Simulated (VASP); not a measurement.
# Cr (P6/mmm) in VASP: notebook, part 2 of 2

VASP 6.6.1. The steps go on from the part before.

**5. Single point, PBE**

Input file INCAR:

```
PREC = Accurate
ENCUT = 700
EDIFF = 1E-6
ISMEAR = 0
SIGMA = 0.1
LREAL = False
LASPH = True
NELM = 120
ALGO = Normal
ISIF = 2
LWAVE = False
LCHARG = False
GGA = PE
NBANDS = 13
GGA_COMPAT = False
```

Input file KPOINTS:

```
Automatic mesh
0
Gamma
  9 9 8
```

Input file POSCAR:

```
Cr
1.0
    2.4973049706      0.0000000000      0.0000000000
   -1.2486524853      2.1627295455      0.0000000000
    0.0000000000      0.0000000000      2.2877652940
Cr
1
Direct
    0.0000000000      0.0000000000      0.0000000000
```

Potentials or basis: VASP PAW PBE potentials, release 64 (Cr_sv).

Launch:

```sh
cat potpaw_PBE.64/Cr_sv/POTCAR > POTCAR
mpirun -np 1 vasp_std > vasp.out
```

OUTCAR:

```text
PREC = Accurate
   ENCUT = 700
   EDIFF = 1E-6
   ISMEAR = 0
   LREAL = False
   LASPH = True
   NELM = 120
   ISIF = 2
   GGA = PE

 ion  position               nearest neighbor table
   1  0.000  0.000  0.000-

  LATTYP: Found a hexagonal cell.
 ALAT       =     2.4973049706
 C/A-ratio  =     0.9160936774

  Lattice vectors:

 A1 = (   2.4973049706,   0.0000000000,   0.0000000000)
 A2 = (  -1.2486524853,   2.1627295455,   0.0000000000)
 A3 = (   0.0000000000,   0.0000000000,   2.2877652940)

Analysis of symmetry for initial positions (statically):
=====================================================================
 Subroutine PRICEL returns:
 Original cell was already a primitive cell.

 Routine SETGRP: Setting up the symmetry group for a
 hexagonal supercell.

 Subroutine GETGRP returns: Found 24 space group operations
 (whereof 24 operations were pure point group operations)
 out of a pool of 24 trial point group operations.

The static configuration has the point symmetry D_6h.

Analysis of symmetry for dynamics (positions and initial velocities):
=====================================================================
 Subroutine PRICEL returns:
 Original cell was already a primitive cell.

 Routine SETGRP: Setting up the symmetry group for a
 hexagonal supercell.

 Subroutine GETGRP returns: Found 24 space group operations
 (whereof 24 operations were pure point group operations)
 out of a pool of 24 trial point group operations.

The dynamic configuration has the point symmetry D_6h.

 Subroutine INISYM returns: Found 24 space group operations
 (whereof 24 operations are pure point group operations),
 and found     1 'primitive' translations

----------------------------------------------------------------------------------------

                                     Primitive cell

  volume of cell :      12.3562

  direct lattice vectors                    reciprocal lattice vectors
     2.497304971  0.000000000  0.000000000     0.400431670  0.231189332  0.000000000
    -1.248652485  2.162729545  0.000000000     0.000000000  0.462378665  0.000000000
     0.000000000  0.000000000  2.287765294     0.000000000  0.000000000  0.437107776

  length of vectors
     2.497304971  2.497304971  2.287765294     0.462378665  0.462378665  0.437107776

  position of ions in fractional coordinates (direct lattice)
     0.000000000  0.000000000  0.000000000

  ion indices of the primitive-cell ions
   primitive index   ion index
                 1           1

----------------------------------------------------------------------------------------

 KPOINTS: Automatic mesh

Automatic generation of k-mesh.
 Grid dimensions read from file:
 generate k-points for:    9    9    8

 Generating k-lattice:

  Cartesian coordinates                     Fractional coordinates (reciprocal lattice)
     0.044492408  0.025687704  0.000000000     0.111111111 -0.000000000  0.000000000
     0.000000000  0.051375407  0.000000000     0.000000000  0.111111111  0.000000000
     0.000000000  0.000000000  0.054638472     0.000000000  0.000000000  0.125000000

  Length of vectors
     0.051375407  0.051375407  0.054638472

  Shift w.r.t. Gamma in fractional coordinates (k-lattice)
     0.000000000  0.000000000  0.000000000

 Subroutine IBZKPT returns following result:
 ===========================================

 Found     60 irreducible k-points:

 Following reciprocal coordinates:
            Coordinates               Weight
  0.000000  0.000000  0.000000      1.000000
  0.111111 -0.000000  0.000000      6.000000
  0.222222  0.000000  0.000000      6.000000
  0.333333  0.000000  0.000000      6.000000
  0.444444  0.000000  0.000000      6.000000
  0.111111  0.111111  0.000000      6.000000
[... 16 lines left out ...]
  0.333333  0.222222  0.125000     24.000000
  0.333333  0.333333  0.125000      4.000000
 [... further k-points ...]
   k-points           NKPTS =     60   k-points in BZ     NKDIM =     60   number of bands    NBANDS=     13
   number of dos      NEDOS =    301   number of ions     NIONS =      1
   total plane-waves  NPLWV =  11520
   dimension x,y,z NGX =    24 NGY =   24 NGZ =   20
   dimension x,y,z NGXF=    48 NGYF=   48 NGZF=   40
   ions per type =               1
   NGX,Y,Z   is equivalent  to a cutoff of  15.98, 15.98, 14.53 a.u.
   NGXF,Y,Z  is equivalent  to a cutoff of  31.95, 31.95, 29.07 a.u.
 SYSTEM =  unknown system
   PREC   = accura    normal or accurate (medium, high low for compatibility)
   ISTART =      0    job   : 0-new  1-cont  2-samecut
   ICHARG =      2    charge: 1-file 2-atom 10-const
   ISPIN  =      1    spin polarized calculation?
   LNONCOLLINEAR =      F non collinear calculations
   LSORBIT =      F    spin-orbit coupling
   LASPH  =      T    aspherical Exc in radial PAW
   ENCUT  =  700.0 eV  51.45 Ry    7.17 a.u.   5.39  5.39  4.94*2*pi/ulx,y,z
   NELM   =    120;   NELMIN=  2; NELMDL= -5     # of ELM steps
   EDIFF  = 0.1E-05   stopping-criterion for ELM
   LREAL  =      F    real-space projection
   EDIFFG = 0.1E-04   stopping-criterion for IOM
   NSW    =      0    number of steps for IOM
   IBRION =     -1    ionic relax: 0-MD 1-quasi-New 2-CG
   NFREE  =      0    steps in history (QN), initial steepest desc. (CG)
   ISIF   =      2    stress and relaxation
   ISYM   =      2    0-nonsym 1-usesym 2-fastsym
   POTIM  = 0.5000    time-step for ionic-motion
   TEBEG  =    0.0;   TEEND  =   0.0 temperature during run
   PSTRESS=    0.0 pullay stress
   NELECT =      14.0000    total number of electrons
   NUPDOWN=      -1.0000    fix difference up-down
   EMIN   =  10.00;   EMAX   =-10.00  energy-range for DOS
   EFERMI =   0.00;   METHOD = LEGACY
   ISMEAR =     0;   SIGMA  =   0.10  broadening in eV -4-tet -1-fermi 0-gaus
   EFERMI_NEDOS =   21; number of points for ismear=-14 and -15
   IALGO  =     38    algorithm
   IMIX   =      4    mixing-type and parameters
     AMIX     =   0.40;   BMIX     =  1.00
     AMIX_MAG =   1.60;   BMIX_MAG =  1.00
  volume/ion in A,a.u.               =      12.36        83.38
  Fermi-wavevector in a.u.,A,eV,Ry     =   1.706694  3.225185 39.631127  2.912806
  Thomas-Fermi vector in A             =   2.785684
   LORBIT       =      0    0 simple, 1 ext, 2 COOP (PROOUT), +10 PAW based schemes
   GGA     = PE    functional components
   LHFCALC =     F    Hartree Fock is set to
   AEXX    =    0.0000 exact exchange contribution
   IVDW    =     0    specifies the selected vdW correction
   LEPSILON=     F    determine dielectric tensor
   LRPA    =     F    only Hartree local field effects (RPA)
 non-spin polarized calculation
 Gauss-broadening in eV      SIGMA  =   0.10
  energy-cutoff  :      700.00
  volume of cell :       12.36
 maximum number of plane-waves:       538
 NGX is ok and might be reduce to    24
   NGX = 11   NGY = 11   NGZ =  9

 number of electron      14.0000007 magnetization

 Free energy of the ion-electron system (eV)
  ---------------------------------------------------
  ext. energy  EPLUGINS =         0.00000000
  ---------------------------------------------------
  free energy    TOTEN  =        -8.81396538 eV

  energy without entropy =       -8.80345825  energy(sigma->0) =       -8.80871182

 E-fermi :  12.8686     XC(G=0): -13.2611

 val. band max:       12.8414538932   @ k =   0.4444   0.0000   0.0000
 cond. band min:      12.8764541633   @ k =   0.4444   0.1111   0.2500
 fundamental gap:      0.0350002700
 Fermi energy:        12.8686349818

 k-point     1 :       0.0000    0.0000    0.0000
  band No.  band energies     occupation
      1     -58.8117      2.00000
      2     -29.6018      2.00000
      3     -29.6018      2.00000
      4     -29.5220      2.00000
      5       5.3524      2.00000
      6       9.6687      2.00000
      7      12.3559      2.00000
      8      12.3559      2.00000
      9      15.4830      0.00000
     10      15.4830      0.00000
     11      32.0800      0.00000
     12      33.4606      0.00000
     13      38.5752      0.00000
[... 353 lines left out ...]
 k-point    24 :       0.3333    0.3333    0.1250
  band No.  band energies     occupation
      1     -58.6039      2.00000
      2     -30.1641      2.00000
      3     -30.1641      2.00000
      4     -29.5973      2.00000
      5      10.8281      2.00000
      6      10.8281      2.00000
      7      11.2763      2.00000
      8      13.8232      0.00000
      9      13.8232      0.00000
     10      20.7096      0.00000
     11      20.7096      0.00000
     12      22.3715      0.00000
     13      37.4286      0.00000

 [... further k-points ...]

------------------------ aborting loop because EDIFF is reached ----------------------------------------

  FORCE on cell =-STRESS in cart. coord.  units (eV):
  Direction    XX          YY          ZZ          XY          YZ          ZX
  --------------------------------------------------------------------------------------
  -------------------------------------------------------------------------------------
  Total       -0.0489855     -0.0489855     -0.0736135      0.0000000     -0.0000000      0.0000000
  in kB       -6.3517388     -6.3517388     -9.5451465      0.0000000     -0.0000000      0.0000000
  external PRESSURE =      -7.4162080 kB  Pullay stress =       0.0000000 kB

 VOLUME and BASIS-vectors are now :
 -----------------------------------------------------------------------------
  energy-cutoff  :      700.00
  volume of cell :       12.36
      direct lattice vectors                 reciprocal lattice vectors
     2.497304971  0.000000000  0.000000000     0.400431670  0.231189332  0.000000000
    -1.248652485  2.162729545  0.000000000     0.000000000  0.462378665  0.000000000
     0.000000000  0.000000000  2.287765294     0.000000000  0.000000000  0.437107776

 POSITION                                       TOTAL-FORCE (eV/Angst)
 -----------------------------------------------------------------------------------
      0.00000      0.00000      0.00000        -0.000000      0.000000      0.000000
 -----------------------------------------------------------------------------------
    total drift:                                0.000000      0.000000      0.000000

  FREE ENERGIE OF THE ION-ELECTRON SYSTEM (eV)
  ---------------------------------------------------
  free  energy   TOTEN  =        -8.8139653838 eV

  energy  without entropy=       -8.8034582467  energy(sigma->0) =       -8.80871182
```

OSZICAR:

```text
N       E                     dE             d eps       ncg     rms          rms(c)
DAV:   1     0.201674976751E+03    0.20167E+03   -0.89183E+03  1754   0.189E+03
DAV:   2    -0.920620986482E+00   -0.20260E+03   -0.19157E+03  1560   0.524E+02
DAV:   3    -0.897871420434E+01   -0.80581E+01   -0.78683E+01  2024   0.129E+02
DAV:   4    -0.999365883561E+01   -0.10149E+01   -0.10061E+01  2778   0.315E+01
DAV:   5    -0.100005415043E+02   -0.68827E-02   -0.68820E-02  1992   0.284E+00    0.115E+01
DAV:   6    -0.881244248843E+01    0.11881E+01   -0.34023E+00  1966   0.608E+01    0.337E+00
DAV:   7    -0.880831020882E+01    0.41323E-02   -0.12734E-01  2445   0.989E+00    0.184E+00
DAV:   8    -0.881486077798E+01   -0.65506E-02   -0.25479E-02  2699   0.250E+00    0.272E-01
DAV:   9    -0.881416719657E+01    0.69358E-03   -0.24396E-03  2527   0.103E+00    0.104E-01
DAV:  10    -0.881403628431E+01    0.13091E-03   -0.85675E-05  2014   0.189E-01    0.510E-02
DAV:  11    -0.881396544478E+01    0.70840E-04   -0.42919E-05  2704   0.117E-01    0.435E-03
DAV:  12    -0.881396538378E+01    0.60998E-07   -0.84274E-07  1553   0.957E-03
   1 F= -.88139654E+01 E0= -.88087118E+01  d E =-.105071E-01
```

Wall time 5 s (1 thread of Intel Xeon 6975P-C (Granite Rapids), shared host); peak memory 0.14 GiB.

Results:

```yaml
Free_energy: -8.8140 eV
Pressure: -0.7 GPa
Band_gap_on_the_k_mesh: zero (bands 7 and 8 overlap by 0.72 eV)
```

Stress tensor (GPa, compression positive):
```
-0.64  0.00  0.00
 0.00 -0.64  0.00
 0.00  0.00 -0.95
```

Caveat: the run has no spin polarisation.

**6. The runs side by side**

```tsv
task	potentials or basis	cell	k mesh	cutoff (eV)	gap on the mesh (eV)	pressure (GPa)
single point	VASP PAW PBE potentials, release 64 (Cr_pv)	a = 2.497, b = 2.497, c = 2.288 Å, angles 90.0, 90.0, 120.0°, 1 atom	9 × 9 × 8	520	none	-0.3
relaxation of cell and atoms	VASP PAW PBE potentials, release 64 (Cr_pv)	relaxed from a = 2.542, b = 2.542, c = 2.376 Å, angles 90.0, 90.0, 120.0°, 1 atom	9 × 9 × 8	600	none	0.0
single point	VASP PAW PBE potentials, release 64 (Cr_pv)	a = 2.517, b = 2.517, c = 2.238 Å, angles 90.0, 90.0, 120.0°, 1 atom	27 × 27 × 24	520	none	-0.2
single point	VASP PAW PBE potentials, release 64 (Cr_sv)	a = 2.497, b = 2.497, c = 2.288 Å, angles 90.0, 90.0, 120.0°, 1 atom	9 × 9 × 8	700	none	-0.7
```

Alike in all rows: level PBE; no spin polarisation; smearing gaussian 0.1 eV.

Caveats: the run has no spin polarisation; an empty level that is flat over the whole mesh can mark a ghost state of the potentials, or a narrow d or f band (at least some runs).

Absolute energies hang on the potentials; compare differences alone.

The gap in the log of VASP goes by the Fermi energy; the results here count the filled bands.